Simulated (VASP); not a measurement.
Here is a VASP 6.6.1 calculation.

The input INCAR:

```
  ALGO = Normal
  EDIFF = 1E-6
  ENCUT = 1330
  GGA = CA
  GGA_COMPAT = F
  ISIF = 2
  ISMEAR = 0
  LASPH = T
  LCHARG = F
  LREAL = F
  LWAVE = F
  NBANDS = 11
  NELM = 120
  PREC = Accurate
  SIGMA = 0.1
```

KPOINTS

```
k-points
0
Gamma
  10 10 10
```

POSCAR

```
BN
1.0
    0.0000000000      1.7900533661      1.7900533661
    1.7900533661      0.0000000000      1.7900533661
    1.7900533661      1.7900533661      0.0000000000
B N
1 1
Direct
    0.0000000000      0.0000000000      0.0000000000
    0.2500000000      0.2500000000      0.2500000000
```

Potentials or basis: VASP PAW LDA potentials, release 64 (B_h, N_h).

Command:

```bash
$ cat potpaw_LDA.64/B_h/POTCAR potpaw_LDA.64/N_h/POTCAR > POTCAR
$ mpirun -np 1 vasp_std > vasp.out
```

Task: Estimate the band gap on the k mesh.

Result: 4.38 eV (least direct gap 8.82 eV).

Task: What does it give for the pressure?

Result: 0.9 GPa.

A k mesh can miss the band edges.

Cost: the LDA single point behind this (2 atoms in its input) took 14 s (wall time) on one MPI rank of AMD EPYC 7R13 (Zen 3). The host was shared with other jobs, which can slow a run.
